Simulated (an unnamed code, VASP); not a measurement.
Sb: VASP beside the unnamed code

```
Sb
1.0
     7.14371    0.00000    0.00000
    -3.57186    6.18664    0.00000
     0.00000    0.00000   22.71000
Sb
6
Direct
  0.66667 0.66667 0.61547
  0.33349 0.99985 0.61547
  0.00029 0.33346 0.61547
  0.33350 0.33319 0.68741
  0.00000 0.66666 0.68741
  0.66696 0.00012 0.68741
```

Alike in both runs: task single point; functional PBE; k mesh 6 × 6 × 1; occupations gaussian, width 0.04 eV; no spin polarisation.

|  | VASP | unnamed code |
| --- | --- | --- |
| version | VASP 6.6.1 | unnamed code |
| potentials or method | VASP PAW PBE potentials, release 64 (Sb) | scalar-relativistic, plane waves, PAW |
| plane-wave cutoff (eV) | 400 | 420 |
| valence electrons in the cell | 30 | 90 |

|  | VASP | unnamed code | unnamed code less VASP |
| --- | --- | --- | --- |
| gap on the k mesh at the Fermi level (eV) | 1.32 | 1.31 | -0.006 |
| least direct gap on the mesh (eV) | 1.55 | 1.54 | -0.011 |
| rms of the force components (eV/Å) | 0.046 | 0.003 | -0.0435 |

Atom by atom the forces differ by 0.048 eV/Å (rms over components). VASP's potentials hold 30 valence electrons a cell and the unnamed code's 90, so a difference there can come from the potentials and not from the codes. The unnamed code's warnings: near symmetry operation missed by atoms.

Spin-orbit coupling is off throughout.

Cost of the runs:

- unnamed code: 49 s of wall time on 2 threads of an AMD EPYC 7R13 (Zen 3), started by `dft run input.yaml --threads 2 --pin off --max-ram 32768MiB --backend cpu --events-out ev --progress --plain --runs-dir out`.

Each time is that of a single run on a shared host, so it is rough. A run may also have computed things that aren't shown. The unnamed code was a development build. These times show the scale of the cost.
